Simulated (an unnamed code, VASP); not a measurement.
**One calculation of CdO, two programs**

INCAR

```
SYSTEM = CdO
  PREC = Accurate
  ENCUT = 600
  EDIFF = 1E-6
  ISMEAR = -1
  SIGMA = 0.05
  LREAL = .FALSE.
  LASPH = .TRUE.
  NELM = 120
  ALGO = Normal
  ISIF = 2
  LWAVE = .FALSE.
  LCHARG = .FALSE.
  GGA = B5
  ALDAX = 1.0
  AGGAX = 1.0
  AGGAC = 1.0
  ALDAC = 0.0
  NBANDS = 16
  GGA_COMPAT = .FALSE.
```

Contents of KPOINTS:

```
Automatic mesh
0
G
  10 10 10
  0 0 0
```

The input POSCAR:

```
CdO
1.0
    0.0000000000      2.3955803263      2.3955803263
    2.3955803263      0.0000000000      2.3955803263
    2.3955803263      2.3955803263      0.0000000000
Cd O
1 1
Direct
    0.0000000000      0.0000000000      0.0000000000
    0.5000000000      0.5000000000      0.5000000000
```

input.yaml

```yaml
crystal:
  lattice:
    - [0.0, 2.3955803263, 2.3955803263]
    - [2.3955803263, 0.0, 2.3955803263]
    - [2.3955803263, 2.3955803263, 0.0]
  atoms:
    - { symbol: Cd, position: [0.0, 0.0, 0.0] }
    - { symbol: O, position: [0.5, 0.5, 0.5] }
hamiltonian:
  xc: blyp
  pseudopotentials: { kind: paw }
kpoints:
  mp_grid: { grid: [10, 10, 10] }
scf:
  occupations: { method: fermi_dirac, width: 0.05 }
output:
  forces: true
  stress: true
  eigenvalues: true
  write_density: true
  write_potential: true
  elf: true
  volumetric_format: npy
```

Alike in both runs: task single point; functional BLYP; k mesh 10 × 10 × 10; occupations fermi-dirac, width 0.05 eV; no spin polarisation.

|  | VASP | unnamed code |
| --- | --- | --- |
| version | VASP 6.6.1 | unnamed code |
| potentials or method | VASP PAW PBE potentials, release 64 (Cd, O) | unnamed-code PAW |
| plane-wave cutoff (eV) | 600 | 420 |
| valence electrons in the cell | 18 | 26 |

The unnamed code gave:

```
gap on the k mesh at the Fermi level (eV) : none
pressure (GPa)                            : 3.2
```

Which values does VASP return?

gap on the k mesh at the Fermi level (eV): none; pressure (GPa): 4.3.

VASP's potentials were made for PBE, not for BLYP. A gap of «none» marks a metal or a gap that the smearing closes. VASP's potentials hold 18 valence electrons a cell and the unnamed code's 26, so a difference there can come from the potentials and not from the codes.

How long it took:

|  | VASP | unnamed code |
| --- | --- | --- |
| wall time | not given | 0.95 s |
| run on | 1 core | 2 threads |
| processor | Intel Xeon 6975P-C | Arm Neoverse V2 |
| launch command | `mpirun -np 1 vasp_std > vasp.out` | `dft run input.yaml --threads 2 --pin off --max-ram 5120MiB --backend cpu --events-out ev --progress --plain --runs-dir out` |

Each time is that of a single run on a host shared with other jobs, which can slow it. A time includes anything else that the run computed. The unnamed code was a development build.
